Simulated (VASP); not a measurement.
Runs of VASP 6.6.1 on YP. The structure is cubic, space group F-43m (No. 216). The conventional cell has a = 6.290 Å, b = 6.290 Å, c = 6.290 Å, α = 90.00°, β = 90.00°, γ = 90.00°. Within 3.6 Å of Y (site symmetry -43m) lie 4 P at 2.72 Å. P (site symmetry -43m) has 4 Y at 2.72 Å within 3.6 Å. 

```tsv
level	k mesh	cutoff (eV)	grid for exact exchange (PRECFOCK)	share of exact exchange	screening parameter	gap on the mesh (eV)	pressure (GPa)
r2SCAN	6 × 6 × 6	550	-	-	-	1.94	-0.1
PBE	4 × 4 × 4	500	-	-	-	1.64	-0.1
PBE-based screened hybrid with 30 % exact exchange	4 × 4 × 4	400	Normal	0.3	0.3 1/Å	(b)	-0.3
PBE	6 × 6 × 6	500	-	-	-	1.64	-0.1
PBE-based screened hybrid with 40 % exact exchange	4 × 4 × 4	400	Normal	0.4	0.3 1/Å	(a)	-0.4
PBE-based screened hybrid with 20 % exact exchange	4 × 4 × 4	400	Normal	0.2	0.2078 1/Å	2.22	-0.3
```

Alike in all rows: task single point; potentials or basis VASP PAW PBE potentials, release 64 (Y_sv, P); no spin polarisation; cell as given; smearing gaussian 0.01 eV.

**Question.** Fill in the values left out.

**Answer.** (a) 2.54; (b) 2.30.

Caveats: some runs use coarse meshes; the structure was generated, so it needn't be the stable form of YP; the PAW data sets were made with another functional, which shifts forces and pressure a little (at least some runs).

A k mesh can miss the band edges, and the runs leave out spin-orbit coupling on Y.

Time and hardware: 6 timed runs behind this (inputs of 2 atoms) took 14 s to 7 min of wall time each (median 3.3 min), on one MPI rank of Intel Xeon (Emerald Rapids). Of these: PBE single point (2 runs), 14 to 58 s each; r2SCAN single point, 1.8 min. Launch command: `mpirun -np 1 vasp_std > vasp.out`. The times give a sense of scale, and aren't a controlled comparison. The hosts were shared, so the times are rough.
